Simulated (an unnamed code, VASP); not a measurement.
One calculation of KCdCO3F, two programs

```
CELL_PARAMETERS angstrom
5.13302 0.00000 0.00000
-2.56651 4.44533 0.00000
0.00000 0.00000 4.48175
ATOMIC_POSITIONS crystal
K 0.00000 0.00000 0.00000
Cd 0.66667 0.33333 0.50000
C 0.33333 0.66667 0.50000
O 0.18788 0.37576 0.50000
O 0.18788 0.81212 0.50000
O 0.62424 0.81212 0.50000
F 0.66667 0.33333 0.00000
```

Alike in both runs: task relaxation of cell and atoms; functional PBE; k mesh 6 × 6 × 6; occupations gaussian, width 0.02 eV; no spin polarisation.

|  | VASP | unnamed code |
| --- | --- | --- |
| version | VASP 6.6.1 | unnamed code |
| potentials or method | VASP PAW PBE potentials, release 64 (K_sv, Cd, C, O, F) | scalar-relativistic, plane waves, PAW |
| plane-wave cutoff (eV) | 600 | 420 |
| valence electrons in the cell | 50 | 58 |

VASP gave:

```
gap on the k mesh at the Fermi level, each at its own relaxed structure (eV)  : 1.75
relaxed volume (Å³/atom)                                                      : 14.66
relaxed length of the cell vector where the two differ most in proportion (Å) : 4.500
```

Question: Which values does the unnamed code return?

Answer: gap on the k mesh at the Fermi level, each at its own relaxed structure (eV): 1.78; relaxed volume (Å³/atom): 14.63; relaxed length of the cell vector where the two differ most in proportion (Å): 4.489.

VASP's potentials hold 50 valence electrons a cell and the unnamed code's 58, so a difference there can come from the potentials and not from the codes.

How long it took:

- unnamed code: 53 s of wall time on 1 thread of an Intel Xeon Platinum 8375C (Ice Lake), started by `dft run input.yaml --threads 1 --pin off --max-ram 3072MiB --backend cpu --events-out ev --progress --plain --runs-dir out`.

Each time is that of a single run on a host shared with other jobs, which can slow it. The unnamed code's time covers its whole relaxation, of 7 steps. The unnamed code was a development build. These times show the scale of the cost.
